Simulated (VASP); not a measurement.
# Rh (Fm-3m) in VASP: notebook, part 2 of 2

VASP 6.6.1. Earlier steps stand in the parts before.

### Step 3. Single point, PBE+D3(BJ)

This run uses another cell than the first one, of 13.67 Å³/atom.

Input file INCAR:

```
PREC = Accurate
ENCUT = 500
EDIFF = 1E-6
ISMEAR = 0
SIGMA = 0.1
LREAL = False
LASPH = True
NELM = 120
ALGO = Normal
ISIF = 2
LWAVE = False
LCHARG = False
GGA = PE
IVDW = 12
NBANDS = 14
GGA_COMPAT = False
```

Input file KPOINTS:

```
regular mesh
0
Gamma
  8 8 8
```

Input file POSCAR:

```
Rh
1.0
    0.0000000000      1.8978500000      1.8978500000
    1.8978500000      0.0000000000      1.8978500000
    1.8978500000      1.8978500000      0.0000000000
Rh
1
Direct
    0.0000000000      0.0000000000      0.0000000000
```

Potentials or basis: VASP PAW PBE potentials, release 64 (Rh_pv).

Started as:

```
$ cat potpaw_PBE.64/Rh_pv/POTCAR > POTCAR
$ mpirun -np 1 vasp_std > vasp.out
```

OUTCAR:

```text
PREC = Accurate
   ENCUT = 500
   EDIFF = 1E-6
   ISMEAR = 0
   LREAL = False
   LASPH = True
   NELM = 120
   ISIF = 2
   GGA = PE
   IVDW = 12
 IVDW          = 12

 ion  position               nearest neighbor table
   1  0.000  0.000  0.000-

  LATTYP: Found a face centered cubic cell.
 ALAT       =     3.7957000000

  Lattice vectors:

 A1 = (   0.0000000000,   1.8978500000,   1.8978500000)
 A2 = (   1.8978500000,   0.0000000000,   1.8978500000)
 A3 = (   1.8978500000,   1.8978500000,   0.0000000000)

Analysis of symmetry for initial positions (statically):
=====================================================================
 Subroutine PRICEL returns:
 Original cell was already a primitive cell.

 Routine SETGRP: Setting up the symmetry group for a
 face centered cubic supercell.

 Subroutine GETGRP returns: Found 48 space group operations
 (whereof 48 operations were pure point group operations)
 out of a pool of 48 trial point group operations.

The static configuration has the point symmetry O_h .

Analysis of symmetry for dynamics (positions and initial velocities):
=====================================================================
 Subroutine PRICEL returns:
 Original cell was already a primitive cell.

 Routine SETGRP: Setting up the symmetry group for a
 face centered cubic supercell.

 Subroutine GETGRP returns: Found 48 space group operations
 (whereof 48 operations were pure point group operations)
 out of a pool of 48 trial point group operations.

The dynamic configuration has the point symmetry O_h .

 Subroutine INISYM returns: Found 48 space group operations
 (whereof 48 operations are pure point group operations),
 and found     1 'primitive' translations

----------------------------------------------------------------------------------------

                                     Primitive cell

  volume of cell :      13.6715

  direct lattice vectors                    reciprocal lattice vectors
     0.000000000  1.897850000  1.897850000    -0.263456016  0.263456016  0.263456016
     1.897850000  0.000000000  1.897850000     0.263456016 -0.263456016  0.263456016
     1.897850000  1.897850000  0.000000000     0.263456016  0.263456016 -0.263456016

  length of vectors
     2.683965209  2.683965209  2.683965209     0.456319205  0.456319205  0.456319205

  position of ions in fractional coordinates (direct lattice)
     0.000000000  0.000000000  0.000000000

  ion indices of the primitive-cell ions
   primitive index   ion index
                 1           1

----------------------------------------------------------------------------------------

 KPOINTS: regular mesh

Automatic generation of k-mesh.
 Grid dimensions read from file:
 generate k-points for:    8    8    8

 Generating k-lattice:

  Cartesian coordinates                     Fractional coordinates (reciprocal lattice)
    -0.032932002  0.032932002  0.032932002     0.125000000  0.000000000  0.000000000
     0.032932002 -0.032932002  0.032932002     0.000000000  0.125000000  0.000000000
     0.032932002  0.032932002 -0.032932002     0.000000000  0.000000000  0.125000000

  Length of vectors
     0.057039901  0.057039901  0.057039901

  Shift w.r.t. Gamma in fractional coordinates (k-lattice)
     0.000000000  0.000000000  0.000000000

 Subroutine IBZKPT returns following result:
 ===========================================

 Found     29 irreducible k-points:

 Following reciprocal coordinates:
            Coordinates               Weight
  0.000000  0.000000  0.000000      1.000000
  0.125000  0.000000  0.000000      8.000000
  0.250000  0.000000  0.000000      8.000000
  0.375000  0.000000  0.000000      8.000000
  0.500000  0.000000  0.000000      4.000000
  0.125000  0.125000  0.000000      6.000000
[... 16 lines left out ...]
  0.500000  0.250000  0.125000     48.000000
 -0.375000  0.250000  0.125000     24.000000
 [... further k-points ...]
   k-points           NKPTS =     29   k-points in BZ     NKDIM =     29   number of bands    NBANDS=     14
   number of dos      NEDOS =    301   number of ions     NIONS =      1
   total plane-waves  NPLWV =   8000
   dimension x,y,z NGX =    20 NGY =   20 NGZ =   20
   dimension x,y,z NGXF=    40 NGYF=   40 NGZF=   40
   ions per type =               1
   NGX,Y,Z   is equivalent  to a cutoff of  12.39, 12.39, 12.39 a.u.
   NGXF,Y,Z  is equivalent  to a cutoff of  24.78, 24.78, 24.78 a.u.
 SYSTEM =  unknown system
   PREC   = accura    normal or accurate (medium, high low for compatibility)
   ISTART =      0    job   : 0-new  1-cont  2-samecut
   ICHARG =      2    charge: 1-file 2-atom 10-const
   ISPIN  =      1    spin polarized calculation?
   LNONCOLLINEAR =      F non collinear calculations
   LSORBIT =      F    spin-orbit coupling
   LASPH  =      T    aspherical Exc in radial PAW
   ENCUT  =  500.0 eV  36.75 Ry    6.06 a.u.   4.89  4.89  4.89*2*pi/ulx,y,z
   NELM   =    120;   NELMIN=  2; NELMDL= -5     # of ELM steps
   EDIFF  = 0.1E-05   stopping-criterion for ELM
   LREAL  =      F    real-space projection
   EDIFFG = 0.1E-04   stopping-criterion for IOM
   NSW    =      0    number of steps for IOM
   IBRION =     -1    ionic relax: 0-MD 1-quasi-New 2-CG
   NFREE  =      0    steps in history (QN), initial steepest desc. (CG)
   ISIF   =      2    stress and relaxation
   ISYM   =      2    0-nonsym 1-usesym 2-fastsym
   POTIM  = 0.5000    time-step for ionic-motion
   TEBEG  =    0.0;   TEEND  =   0.0 temperature during run
   PSTRESS=    0.0 pullay stress
   NELECT =      15.0000    total number of electrons
   NUPDOWN=      -1.0000    fix difference up-down
   EMIN   =  10.00;   EMAX   =-10.00  energy-range for DOS
   EFERMI =   0.00;   METHOD = LEGACY
   ISMEAR =     0;   SIGMA  =   0.10  broadening in eV -4-tet -1-fermi 0-gaus
   EFERMI_NEDOS =   21; number of points for ismear=-14 and -15
   IALGO  =     38    algorithm
   IMIX   =      4    mixing-type and parameters
     AMIX     =   0.40;   BMIX     =  1.00
     AMIX_MAG =   1.60;   BMIX_MAG =  1.00
  volume/ion in A,a.u.               =      13.67        92.26
  Fermi-wavevector in a.u.,A,eV,Ry     =   1.688496  3.190795 38.790465  2.851019
  Thomas-Fermi vector in A             =   2.770792
   LORBIT       =      0    0 simple, 1 ext, 2 COOP (PROOUT), +10 PAW based schemes
   GGA     = PE    functional components
   LHFCALC =     F    Hartree Fock is set to
   AEXX    =    0.0000 exact exchange contribution
   IVDW    =    12    specifies the selected vdW correction
   LEPSILON=     F    determine dielectric tensor
   LRPA    =     F    only Hartree local field effects (RPA)
 non-spin polarized calculation
 Gauss-broadening in eV      SIGMA  =   0.10
  energy-cutoff  :      500.00
  volume of cell :       13.67
 maximum number of plane-waves:       360
   NGX =  9   NGY =  9   NGZ =  9

 number of electron      15.0000007 magnetization

 Free energy of the ion-electron system (eV)
  ---------------------------------------------------
  ext. energy  EPLUGINS =         0.00000000
  ---------------------------------------------------
  free energy    TOTEN  =        -7.22157945 eV

  energy without entropy =       -7.21206540  energy(sigma->0) =       -7.21682242

 E-fermi :  12.0421     XC(G=0): -14.0631

 val. band max:       12.0165003636   @ k =  -0.3750   0.2500   0.0000
 cond. band min:      12.1086226812   @ k =   0.3750   0.0000   0.0000
 fundamental gap:      0.0921223176
 Fermi energy:        12.0420963049

 k-point     1 :       0.0000    0.0000    0.0000
  band No.  band energies     occupation
      1     -34.3471      2.00000
      2     -34.3471      2.00000
      3     -34.3471      2.00000
      4       4.0076      2.00000
      5       8.9207      2.00000
      6       8.9207      2.00000
      7       8.9207      2.00000
      8      11.0352      2.00000
      9      11.0352      2.00000
     10      27.9900      0.00000
     11      32.5919      0.00000
     12      33.4957      0.00000
     13      33.4957      0.00000
     14      33.4957      0.00000
[... 375 lines left out ...]
 k-point    24 :      -0.3750    0.2500    0.1250
  band No.  band energies     occupation
      1     -34.9933      2.00000
      2     -34.6466      2.00000
      3     -34.5133      2.00000
      4       6.9821      2.00000
      5       7.8434      2.00000
      6       9.3424      2.00000
      7      10.0053      2.00000
      8      12.4120      0.00000
      9      17.4681      0.00000
     10      20.5133      0.00000
     11      28.1283      0.00000
     12      28.9183      0.00000
     13      32.5939      0.00000
     14      33.2512      0.00000

 [... further k-points ...]

------------------------ aborting loop because EDIFF is reached ----------------------------------------

 Edisp (eV)   -0.65113

 E8    (eV) :    -0.2923

  FORCE on cell =-STRESS in cart. coord.  units (eV):
  Direction    XX          YY          ZZ          XY          YZ          ZX
  --------------------------------------------------------------------------------------
  -------------------------------------------------------------------------------------
  Total       0.03754     0.03754     0.03754    -0.00000     0.00000     0.00000
  in kB       4.39902     4.39902     4.39902    -0.00000     0.00000     0.00000
  external pressure =        4.40 kB  Pullay stress =        0.00 kB

 VOLUME and BASIS-vectors are now :
 -----------------------------------------------------------------------------
  energy-cutoff  :      500.00
  volume of cell :       13.67
      direct lattice vectors                 reciprocal lattice vectors
     0.000000000  1.897850000  1.897850000    -0.263456016  0.263456016  0.263456016
     1.897850000  0.000000000  1.897850000     0.263456016 -0.263456016  0.263456016
     1.897850000  1.897850000  0.000000000     0.263456016  0.263456016 -0.263456016

 POSITION                                       TOTAL-FORCE (eV/Angst)
 -----------------------------------------------------------------------------------
      0.00000      0.00000      0.00000        -0.000000      0.000000      0.000000
 -----------------------------------------------------------------------------------
    total drift:                                0.000000      0.000000      0.000000

  FREE ENERGIE OF THE ION-ELECTRON SYSTEM (eV)
  ---------------------------------------------------
  free  energy   TOTEN  =        -7.8727054679 eV

  energy  without entropy=       -7.8631914233  energy(sigma->0) =       -7.86794845
```

It used 5.4 s of CPU time on 1 thread of Intel Xeon 8481C, on a shared host.

What came out:

- Free energy: -7.8727 eV
- Pressure: 0.4 GPa
- Band gap on the k mesh: zero (an odd number of electrons rules out a gap without spin polarisation)
- Dispersion energy per atom: -0.651 eV

Levels at points of the mesh, in eV from the Fermi level:
| k point | band 5 | band 6 | band 7 | band 8 | band 9 | band 10 |
| --- | --- | --- | --- | --- | --- | --- |
| (0.00, 0.00, 0.00) | -3.12 | -3.12 | -3.12 | -1.01 | -1.01 | 15.95 |
| (0.50, 0.00, 0.00) | -3.20 | -3.20 | 0.57 | 0.57 | 0.69 | 8.68 |
| (0.50, 0.50, 0.00) | -6.02 | 0.54 | 0.99 | 0.99 | 3.24 | 12.33 |

The gap in the log of VASP goes by the Fermi energy; the results here count the filled bands.